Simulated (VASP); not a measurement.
# Y in VASP: notebook, part 2 of 2

VASP 6.6.1. Earlier steps stand in the parts before.

### Step 4. Relaxation of cell and atoms, PBE

This run uses another cell than the first one, of 32.96 Å³/atom.

File INCAR:

```
SYSTEM = Y
PREC = Accurate
ENCUT = 600
EDIFF = 1E-6
ISMEAR = 0
SIGMA = 0.1
LREAL = .False.
LASPH = .True.
NELM = 60
ALGO = Normal
ISIF = 3
LWAVE = .False.
LCHARG = .False.
GGA = PE
IBRION = 2
NSW = 90
EDIFFG = -0.04
```

File KPOINTS:

```
Automatic mesh
0
Gamma
  6 6 6
  0 0 0
```

File POSCAR:

```
Y
1.0
    3.4475328326      0.0000000000      0.0000000000
   -1.7237664163      2.9856510134      0.0000000000
    0.0000000000      0.0000000000      3.2023509606
Y
1
Direct
    0.0000000000      0.0000000000      0.0000000000
```

Potentials or basis: VASP PAW PBE potentials, release 64 (Y_sv).

Command:

```bash
$ cat potpaw_PBE.64/Y_sv/POTCAR > POTCAR
$ mpirun -np 1 vasp_std > vasp.out
```

OUTCAR:

```text
SYSTEM = Y
   PREC = Accurate
   ENCUT = 600
   EDIFF = 1E-6
   ISMEAR = 0
   LREAL = .False.
   LASPH = .True.
   NELM = 60
   ISIF = 3
   GGA = PE
   IBRION = 2
   NSW = 90
   EDIFFG = -0.04

 ion  position               nearest neighbor table
   1  0.000  0.000  0.000-

  LATTYP: Found a hexagonal cell.
 ALAT       =     3.4475328326
 C/A-ratio  =     0.9288819327

  Lattice vectors:

 A1 = (   3.4475328326,   0.0000000000,   0.0000000000)
 A2 = (  -1.7237664163,   2.9856510134,   0.0000000000)
 A3 = (   0.0000000000,   0.0000000000,   3.2023509606)

Analysis of symmetry for initial positions (statically):
=====================================================================
 Subroutine PRICEL returns:
 Original cell was already a primitive cell.

 Routine SETGRP: Setting up the symmetry group for a
 hexagonal supercell.

 Subroutine GETGRP returns: Found 24 space group operations
 (whereof 24 operations were pure point group operations)
 out of a pool of 24 trial point group operations.

The static configuration has the point symmetry D_6h.

Analysis of symmetry for dynamics (positions and initial velocities):
=====================================================================
 Subroutine PRICEL returns:
 Original cell was already a primitive cell.

 Routine SETGRP: Setting up the symmetry group for a
 hexagonal supercell.

 Subroutine GETGRP returns: Found 24 space group operations
 (whereof 24 operations were pure point group operations)
 out of a pool of 24 trial point group operations.

The dynamic configuration has the point symmetry D_6h.

 Subroutine INISYM returns: Found 24 space group operations
 (whereof 24 operations are pure point group operations),
 and found     1 'primitive' translations

[... 166 lines left out ...]
 -----------------------------------------------------------------------------------
    total drift:                               -0.000000     -0.000000     -0.000000

  FREE ENERGIE OF THE ION-ELECTRON SYSTEM (eV)
  ---------------------------------------------------
  free  energy   TOTEN  =        -5.9738760950 eV

  energy  without entropy=       -5.9536510199  energy(sigma->0) =       -5.96376356

--------------------------------------- Ionic step        2  -------------------------------------------

 number of electron      11.0000000 magnetization

 Free energy of the ion-electron system (eV)
  ---------------------------------------------------
  ext. energy  EPLUGINS =         0.00000000
  ---------------------------------------------------
  free energy    TOTEN  =        -5.97536184 eV

  energy without entropy =       -5.95448447  energy(sigma->0) =       -5.96492315

 E-fermi :   2.8206     XC(G=0):  -9.3492

 val. band max:        2.8178862293   @ k =   0.3333   0.1667   0.3333
 cond. band min:       2.8712988565   @ k =   0.3333   0.0000   0.1667
 fundamental gap:      0.0534126273
 Fermi energy:         2.8205521043

 k-point     1 :       0.0000    0.0000    0.0000
  band No.  band energies     occupation
      1     -39.9619      2.00000
      2     -19.6432      2.00000
      3     -19.6018      2.00000
      4     -19.6018      2.00000
      5      -1.6550      2.00000
      6       2.3746      2.00000
      7       4.6977      0.00000
      8       4.6977      0.00000
      9       8.3358      0.00000
[... 265 lines left out ...]
 k-point    24 :       0.3333    0.0000    0.5000
  band No.  band energies     occupation
      1     -39.8382      2.00000
      2     -20.3004      2.00000
      3     -19.9783      2.00000
      4     -19.6381      2.00000
      5       1.5869      2.00000
      6       2.6842      1.94610
      7       5.2060      0.00000
      8       5.2159      0.00000
      9       7.0809      0.00000

 [... further k-points ...]

------------------------ aborting loop because EDIFF is reached ----------------------------------------

  FORCE on cell =-STRESS in cart. coord.  units (eV):
  Direction    XX          YY          ZZ          XY          YZ          ZX
  --------------------------------------------------------------------------------------
  -------------------------------------------------------------------------------------
  Total       -0.0281435     -0.0281435      0.0362294      0.0000000      0.0000000      0.0000000
  in kB       -1.3534528     -1.3534528      1.7423128      0.0000000      0.0000000      0.0000000
  external PRESSURE =      -0.3215309 kB  Pullay stress =       0.0000000 kB

 VOLUME and BASIS-vectors are now :
 -----------------------------------------------------------------------------
  energy-cutoff  :      600.00
  volume of cell :       33.32
      direct lattice vectors                 reciprocal lattice vectors
     3.446426370  0.000000000  0.000000000     0.290155626  0.167521429 -0.000000000
    -1.723213185  2.984692789  0.000000000     0.000000000  0.335042857 -0.000000000
     0.000000000  0.000000000  3.238742531     0.000000000 -0.000000000  0.308761808

 POSITION                                       TOTAL-FORCE (eV/Angst)
 -----------------------------------------------------------------------------------
      0.00000      0.00000      0.00000         0.000000     -0.000000      0.000000
 -----------------------------------------------------------------------------------
    total drift:                               -0.000000     -0.000000     -0.000000

  FREE ENERGIE OF THE ION-ELECTRON SYSTEM (eV)
  ---------------------------------------------------
  free  energy   TOTEN  =        -5.9753618367 eV

  energy  without entropy=       -5.9544844728  energy(sigma->0) =       -5.96492315

 reached required accuracy - stopping structural energy minimisation
```

Wall time 9.9 s (1 thread of Intel Xeon 6975P-C (Granite Rapids), shared host); peak memory 0.17 GiB.

Results:

- Free energy: -5.9754 eV
- Relaxed volume: 33.32 Å³/atom
- Relaxed cell: a = 3.446 Å, b = 3.446 Å, c = 3.239 Å, α = 90.00°, β = 90.00°, γ = 120.00°
- Space group after relaxing (to 0.1 Å): P6/mmm (No. 191)
- Energy gained by relaxing: 1.5 meV/atom
- Ionic steps: 2
- Pressure after relaxing: 0.0 GPa
- Band gap on the k mesh: zero (an odd number of electrons rules out a gap without spin polarisation)

The path:
```csv
step,energy change (eV),largest force (eV/Å),pressure (GPa),volume (Å³)
1,0.0000,0.0000,0.36,32.96
2,-0.0015,0.0000,-0.03,33.32
```

Final structure:
```
CELL_PARAMETERS angstrom
3.44643 0.00000 0.00000
-1.72321 2.98469 0.00000
0.00000 0.00000 3.23874
ATOMIC_POSITIONS crystal
Y 0.00000 0.00000 0.00000
```

### Step 5. Single point, PBE

This run uses another cell than the first one, of 33.78 Å³/atom.

File INCAR:

```
ALGO = Fast
EDIFF = 1E-6
ENCUT = 520
GGA = PE
ISIF = 2
ISMEAR = 0
LASPH = T
LCHARG = F
LREAL = F
LWAVE = F
NBANDS = 12
NELM = 80
PREC = Accurate
SIGMA = 0.1
```

File KPOINTS:

```
k-points
0
Gamma
  18 18 18
```

File POSCAR:

```
Y
1.0
    3.4215410564      0.0000000000      0.0000000000
   -1.7107705282      2.9631414749      0.0000000000
    0.0000000000      0.0000000000      3.3314831343
Y
1
Direct
    0.0000000000      0.0000000000      0.0000000000
```

Command:

```bash
$ cat potpaw_PBE.64/Y_sv/POTCAR > POTCAR
$ mpirun -np 1 vasp_std > vasp.out
```

Run time: 81 s. Hardware: 1 thread of Intel Xeon 6975P-C (Granite Rapids), shared host; peak memory 0.29 GiB.

It converged, with:

```yaml
Free_energy: -5.9849 eV
Pressure: -0.1 GPa
Band_gap_on_the_k_mesh: zero (an odd number of electrons rules out a gap without spin polarisation)
```

Stress tensor (GPa, compression positive):
```
-0.13  0.00  0.00
 0.00 -0.13  0.00
 0.00  0.00 -0.02
```

Levels at points of the mesh, in eV from the Fermi level:
```tsv
k point	band 4	band 5	band 6	band 7	band 8	band 9
(0.00, 0.00, 0.00)	-22.45	-4.50	-0.46	1.89	1.89	5.35
(0.50, 0.00, 0.00)	-22.51	-1.78	0.13	0.72	2.73	4.80
(0.00, 0.00, 0.50)	-22.40	-1.98	-0.14	2.40	2.40	3.35
(0.50, 0.00, 0.50)	-22.54	-1.50	-0.45	2.34	4.07	4.25
```

### Step 6. Relaxation of cell and atoms, PBE

File INCAR:

```
PREC = Accurate
ENCUT = 600
EDIFF = 1E-6
ISMEAR = 0
SIGMA = 0.1
LREAL = False
LASPH = True
NELM = 80
ALGO = Fast
ISIF = 3
LWAVE = False
LCHARG = False
GGA = PE
IBRION = 2
NSW = 100
EDIFFG = -0.01
```

File KPOINTS:

```
Automatic mesh
0
Gamma
  18 18 18
```

File POSCAR:

```
Y
1.0
    3.4491444615      0.0000000000      0.0000000000
   -1.7245722307      2.9870467250      0.0000000000
    0.0000000000      0.0000000000      3.2352223591
Y
1
Direct
    0.0000000000      0.0000000000      0.0000000000
```

Potentials or basis: VASP PAW PBE potentials, release 64 (Y_sv).

Command:

```bash
$ cat potpaw_PBE.64/Y_sv/POTCAR > POTCAR
$ mpirun -np 1 vasp_std > vasp.out
```

It took 3.7 min on 1 thread of Intel Xeon 6975P-C (Granite Rapids), shared host; peak memory 0.33 GiB.

Results (log left out):

```
Free energy                           : -5.9850 eV
Relaxed volume                        : 33.70 Å³/atom
Relaxed cell                          : a = 3.417 Å, b = 3.417 Å, c = 3.332 Å, α = 90.00°, β = 90.00°, γ = 120.00°
Space group after relaxing (to 0.1 Å) : P6/mmm (No. 191)
Energy gained by relaxing             : 5.0 meV/atom
Ionic steps                           : 5
Pressure after relaxing               : 0.0 GPa
Band gap on the k mesh                : zero (an odd number of electrons rules out a gap without spin polarisation)
```

The path:
| step | energy change (eV) | largest force (eV/Å) | pressure (GPa) | volume (Å³) |
| --- | --- | --- | --- | --- |
| 1 | 0.0000 | 0.0000 | 0.05 | 33.33 |
| 2 | -0.0037 | 0.0000 | 0.14 | 33.38 |
| 3 | -0.0046 | 0.0000 | 0.30 | 33.43 |
| 4 | -0.0048 | 0.0000 | 0.23 | 33.42 |
| 5 | -0.0050 | 0.0000 | -0.01 | 33.70 |

Final structure:
```
Y
1.0
     3.41742    0.00000    0.00000
    -1.70871    2.95957    0.00000
     0.00000    0.00000    3.33152
Y
1
Direct
  0.00000 0.00000 0.00000
```

Levels at points of the mesh, in eV from the Fermi level:
| k point | band 3 | band 4 | band 5 | band 6 | band 7 | band 8 | band 9 |
| --- | --- | --- | --- | --- | --- | --- | --- |
| (0.00, 0.00, 0.00) | -22.44 | -22.44 | -4.50 | -0.46 | 1.89 | 1.89 | 5.36 |
| (0.50, 0.00, 0.00) | -22.59 | -22.51 | -1.79 | 0.13 | 0.73 | 2.72 | 4.80 |
| (0.00, 0.00, 0.50) | -22.39 | -22.39 | -1.98 | -0.14 | 2.40 | 2.40 | 3.37 |
| (0.50, 0.00, 0.50) | -23.02 | -22.54 | -1.51 | -0.46 | 2.35 | 4.08 | 4.26 |

### Step 7. Summary

| task | cell | k mesh | cutoff (eV) | gap on the mesh (eV) | pressure (GPa) | relaxed volume (Å³/atom) |
| --- | --- | --- | --- | --- | --- | --- |
| single point | a = 3.449, b = 3.449, c = 3.235 Å, angles 90.0, 90.0, 120.0°, 1 atom | 6 × 6 × 6 | 520 | none | -0.1 | - |
| single point | a = 3.443, b = 3.443, c = 3.202 Å, angles 90.0, 90.0, 119.8°, 1 atom | 6 × 6 × 4 | 520 | none | 0.0 | - |
| relaxation of cell and atoms | relaxed from a = 3.448, b = 3.448, c = 3.202 Å, angles 90.0, 90.0, 120.0°, 1 atom | 6 × 6 × 6 | 600 | none | 0.0 | 33.32 |
| single point | a = 3.422, b = 3.422, c = 3.331 Å, angles 90.0, 90.0, 120.0°, 1 atom | 18 × 18 × 18 | 520 | none | -0.1 | - |
| relaxation of cell and atoms | relaxed from a = 3.449, b = 3.449, c = 3.235 Å, angles 90.0, 90.0, 120.0°, 1 atom | 18 × 18 × 18 | 600 | none | 0.0 | 33.70 |

Alike in all rows: level PBE; potentials or basis VASP PAW PBE potentials, release 64 (Y_sv); no spin polarisation; smearing gaussian 0.1 eV.

Caveats: some runs use coarse meshes.

Absolute energies hang on the potentials; compare differences alone.

The gap in the log of VASP goes by the Fermi energy; the results here count the filled bands.